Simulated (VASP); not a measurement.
Write the native input for VASP 6.6.1 that does the following.

```yaml
Task: single point
Functional: PBE
Potentials_or_basis: VASP PAW PBE potentials, release 64 (Y_sv, N)
Cutoff: 600 eV
k_mesh: 4 × 4 × 4, shifted
Occupations: gaussian, width 0.1 eV
Spin: no spin polarisation
Dipole_correction: no
Further_INCAR_settings: ALGO = Normal; EDIFF = 1e-06; NBANDS = 15; ISYM = 0
```

The structure of YN lies in POSCAR:

```
YN
1.0
    0.0000000000      2.6479930000      2.6479930000
    2.6479930000      0.0000000000      2.6479930000
    2.6479930000      2.6479930000      0.0000000000
Y N
1 1
Direct
    0.0000000000      0.0000000000      0.0000000000
    0.7500000000      0.7500000000      0.7500000000
```

These files were run (other wordings do the same):

INCAR

```
SYSTEM = YN
ALGO = Normal ; EDIFF = 1E-6
ENCUT = 600 ; GGA = PE
GGA_COMPAT = .False. ; ISIF = 2
ISMEAR = 0 ; ISYM = 0
LASPH = .True. ; LCHARG = .False.
LREAL = .False. ; LWAVE = .False.
NBANDS = 15 ; NELM = 120
PREC = Accurate ; SIGMA = 0.1
```

KPOINTS

```
Automatic mesh
0
Gamma
  4 4 4
  0.5 0.33 0.98
```

Potentials or basis: VASP PAW PBE potentials, release 64 (Y_sv, N).

Command:

```bash
$ cat potpaw_PBE.64/Y_sv/POTCAR potpaw_PBE.64/N/POTCAR > POTCAR
$ mpirun -np 1 vasp_std > vasp.out
```

Results of the run:

```json
{"Pressure": "-1.3 GPa", "Band gap on the k mesh": "2.28 eV"}
```

Caveat: a shifted mesh leaves out Γ, where band edges can lie.

Run time: 22 min on 1 thread of AMD EPYC 7R43 64-Core Processor (Zen 3), with other jobs on the host, peak memory 1.1 GiB.
